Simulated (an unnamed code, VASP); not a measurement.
Te2Mo: VASP beside the unnamed code

File POSCAR:

```
Te2Mo
1.0
    3.6680938617      0.0000000000      0.0000000000
   -1.8340469308      3.1766624677      0.0000000000
    0.0000000000      0.0000000000     18.0495141989
Te Mo
2 1
Direct
    0.3333333333      0.6666666667      0.9004884356
    0.3333333333      0.6666666667      0.0995115644
    0.0000000000      0.0000000000      0.0000000000
```

INCAR.step1

```
ALGO = Normal
EDIFF = 1E-4
ENCUT = 520
GGA = PE
ISMEAR = 0
KPAR = 2
LASPH = T
LCHARG = F
LREAL = F
LWAVE = T
NELM = 80
PREC = Accurate
SIGMA = 0.02
```

Contents of INCAR.step2:

```
ALGO = Normal
EDIFF = 1E-6
EDIFFG = -0.008
ENCUT = 520
IBRION = 2
ISIF = 2
ISMEAR = 0
ISTART = 1
KPAR = 2
LASPH = T
LCHARG = F
LMIXTAU = T
LREAL = F
LWAVE = F
METAGGA = R2SCAN
NELM = 80
NSW = 60
PREC = Accurate
SIGMA = 0.02
```

KPOINTS

```
k-points
0
Gamma
  12 12 2
```

Input for the unnamed code:

```yaml
crystal:
  lattice:
    - [3.6680938617, 0.0, 0.0]
    - [-1.8340469308, 3.1766624677, 0.0]
    - [0.0, 0.0, 18.0495141989]
  atoms:
    - { symbol: Te, position: [0.3333333333, 0.6666666667, 0.9004884356] }
    - { symbol: Te, position: [0.3333333333, 0.6666666667, 0.0995115644] }
    - { symbol: Mo, position: [0.0, 0.0, 0.0] }
basis:
  ecutwfc: 500
kpoints:
  mp_grid: { grid: [12, 12, 2] }
hamiltonian:
  xc: r2scan
scf:
  occupations: { method: gaussian, width: 0.02 }
output:
  forces: true
  stress: true
  eigenvalues: true
relax:
  adjacent_minimum: "off"
  f_tol: 0.008
  max_steps: 40
```

Change from the starting cell: equal strain along all axes, cell held, atoms relaxed: +3.0 %.

Alike in both runs: task relaxation of the atoms; functional r2SCAN; k mesh 12 × 12 × 2; occupations gaussian, width 0.02 eV; no spin polarisation.

```csv
,VASP,unnamed code
version,VASP 6.6.1,unnamed code
potentials or method,"VASP PAW PBE potentials, release 64 (Te, Mo_sv)","scalar-relativistic, plane waves, PAW"
plane-wave cutoff (eV),520,500
valence electrons in the cell,26,46
```

|  | VASP | unnamed code | unnamed code less VASP |
| --- | --- | --- | --- |
| gap on the k mesh at the Fermi level, each at its own relaxed structure (eV) | 0.90 | 0.90 | -0.004 |

VASP's potentials were made for PBE, not for r2SCAN. VASP's potentials hold 26 valence electrons a cell and the unnamed code's 46, so a difference there can come from the potentials and not from the codes. The unnamed code's warnings: stress scf threshold loose.

Neither program's run includes spin-orbit coupling.

Run times:

- unnamed code: 6.0 min of wall time on 1 thread of an Intel Xeon at 2.5 GHz (Skylake/Cascade Lake), started by `dft run input.yaml --threads 1 --pin off --max-ram 2560MiB --backend cpu --events-out ev --progress --plain --runs-dir out`.

Each run was timed once on a host shared with other jobs, which can slow it. The unnamed code's time covers its whole relaxation, of 5 steps. The unnamed code was a development build. These times show the scale of the cost.
